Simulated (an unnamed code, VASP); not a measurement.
Two plane-wave programs on ScH2

```xyz
6
Lattice="-2.8137 2.8137 2.3401 2.8137 -2.8137 2.3401 2.8137 2.8137 -2.3401" Properties=species:S:1:pos:R:3 pbc="T T T"
Sc    0.0000    0.0000    2.3401
Sc    2.8137    0.0000    1.1701
H     1.3887    1.3887    0.0000
H     1.4250    1.4250    2.3401
H     1.3887    1.4250    1.1701
H     1.4250    1.3887   -1.1701
```

Alike in both runs: functional PBE; k mesh 6 × 6 × 6; occupations gaussian, width 0.1 eV; no spin polarisation.

The unnamed code relaxed the structure, and its values are those at the end. VASP's run is a single point on that final structure, the one shown.

```csv
,VASP,unnamed code
version,VASP 6.6.1,unnamed code
potentials or method,"VASP PAW PBE potentials, release 64 (Sc_sv, H), cutoff 520 eV","scalar-relativistic, plane waves, PAW"
valence electrons in the cell,26,26
```

The unnamed code gave:

```
gap on the k mesh at the Fermi level (eV) : none
pressure (GPa)                            : -0.1
rms of the force components (eV/Å)        : 0.008
```

Task: Which values does VASP return?

Result: gap on the k mesh at the Fermi level (eV): none; pressure (GPa): -0.1; rms of the force components (eV/Å): 0.004.

A gap of «none» marks a metal or a gap that the smearing closes.

Time and hardware:

|  | unnamed code | VASP |
| --- | --- | --- |
| wall time | 49 s | not given |
| run on | 1 thread | 1 core |
| processor | Arm Neoverse V2 | Intel Xeon Platinum 8375C (Ice Lake) |
| launch command | `dft run input.yaml --threads 1 --pin off --max-ram 2560MiB --backend cpu --events-out ev --progress --plain --runs-dir out` | `mpirun -np 1 vasp_std > vasp.out` |

Each time is that of a single run on a shared host, so it is rough. The unnamed code's time covers its whole relaxation, of 12 steps. The unnamed code was a development build. These times show the scale of the cost.
